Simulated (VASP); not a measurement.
PbS:

```xyz
2
Lattice="0.0000 3.3010 3.3010 3.3010 0.0000 3.3010 3.3010 3.3010 0.0000" Properties=species:S:1:pos:R:3 pbc="T T T"
Pb    0.0000    0.0000    0.0000
S     1.6505    1.6505    1.6505
```

Base run:

```yaml
Program: VASP 6.6.1
Functional: PBE
Potentials_or_basis: VASP PAW PBE potentials, release 64 (Pb_d, S)
Cutoff: 500 eV
k_mesh: 4 × 4 × 4
Occupations: gaussian, width 0.01 eV
Spin: no spin polarisation
```

Its results: band gap on the k mesh 0.80 eV (least direct gap 1.27 eV); pressure 0.7 GPa.

After a change of settings the same cell gave: band gap on the k mesh 0.71 eV (least direct gap 1.19 eV); pressure -1.1 GPa. Which change was it?
A. functional from PBE to PBEsol
B. k mesh from 4 × 4 × 4 to 8 × 8 × 8
C. functional from PBE to r2SCAN; cutoff from 500 eV to 550 eV
D. functional from PBE to r2SCAN; cutoff from 500 eV to 550 eV; k mesh from 4 × 4 × 4 to 2 × 2 × 2

A.

PBEsol binds more tightly than PBE, so the same cell stands under less pressure.

Caveats: the structure was generated, so it needn't be the stable form of PbS; spin-orbit coupling is left out, which moves the levels of the heavy elements; the PAW data sets were made with another functional, which shifts forces and pressure a little (at least some runs).

Cost: 8 timed runs behind this (inputs of 2 atoms) took 6.9 s to 4.3 min of wall time each (median 20 s), on one MPI rank of Intel Xeon Platinum 8375C (Ice Lake). For example: PBEsol single point, 10 s; PBE single point (4 runs), 6.9 to 27 s each; r2SCAN single point (2 runs), 24 to 33 s each. The times give a sense of scale, and aren't a controlled comparison. The hosts were shared with other jobs.
